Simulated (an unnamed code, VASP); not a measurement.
## AlRu: VASP beside the unnamed code

The input INCAR:

```
ALGO = Normal ; EDIFF = 1E-6
ENCUT = 500 ; GGA = PE
GGA_COMPAT = F ; ISIF = 2
ISMEAR = -1 ; LASPH = T
LCHARG = F ; LREAL = F
LWAVE = F ; NBANDS = 16
NELM = 120 ; PREC = Accurate
SIGMA = 0.0504
```

Contents of KPOINTS:

```
k-points
0
Gamma
  11 11 11
```

File POSCAR:

```
AlRu
1.0
    2.9557570000      0.0000000000      0.0000000000
    0.0000000000      2.9557570000      0.0000000000
    0.0000000000      0.0000000000      2.9557570000
Al Ru
1 1
Direct
    0.0000000000      0.0000000000      0.0000000000
    0.5000000000      0.5000000000      0.5000000000
```

Input for the unnamed code:

```yaml
crystal:
  lattice:
    - [2.955757, 0.0, 0.0]
    - [0.0, 2.955757, 0.0]
    - [0.0, 0.0, 2.955757]
  atoms:
    - { symbol: Al, position: [0.0, 0.0, 0.0] }
    - { symbol: Ru, position: [0.5, 0.5, 0.5] }
  symmetry: { tolerance: 0.0003 }
kpoints:
  mp_grid: { grid: [11, 11, 11], shift: [0, 0, 0] }
  band_path:
    path:
      - [0.0, 0.0, 0.0]
      - [0.0, 0.5, 0.0]
      - [0.5, 0.5, 0.0]
      - [0.0, 0.0, 0.0]
      - [0.5, 0.5, 0.5]
      - [0.0, 0.5, 0.0]
      - [0.5, 0.5, 0.5]
      - [0.5, 0.5, 0.0]
    npoints: 8
magnetization:
  spin_polarized: false
scf:
  occupations: { method: fermi_dirac, width: 0.0504 }
  lower_state_search: "off"
  max_iter: 200
hamiltonian:
  pseudopotentials: { kind: paw }
  xc: pbe
basis:
  ecutwfc: 420
  fft_grid_basis: typed
output:
  forces: true
  stress: true
  eigenvalues: true
  bader: true
  populations: true
  elf: true
  write_potential: true
  volumetric_format: npy
  dos:
    e_range: [-12, 8]
    de: 0.05
    projected: { site_lists: { Al: [Al], Ru: [Ru] } }
checkpoint:
  read: saved_state
```

Alike in both runs: task single point; functional PBE; k mesh 11 × 11 × 11; occupations fermi-dirac, width 0.0504 eV; no spin polarisation.

|  | VASP | unnamed code |
| --- | --- | --- |
| version | VASP 6.6.1 | unnamed code |
| potentials or method | VASP PAW PBE potentials, release 64 (Al, Ru_pv), cutoff 500 eV | PAW plane waves |
| valence electrons in the cell | 17 | 19 |

```csv
,VASP,unnamed code,unnamed code less VASP
pressure (GPa),11.0,11.1,0.00
```

The functional is the same, so the differences come from potentials, cutoffs and numerics. VASP's potentials hold 17 valence electrons a cell and the unnamed code's 19, so a difference there can come from the potentials and not from the codes.
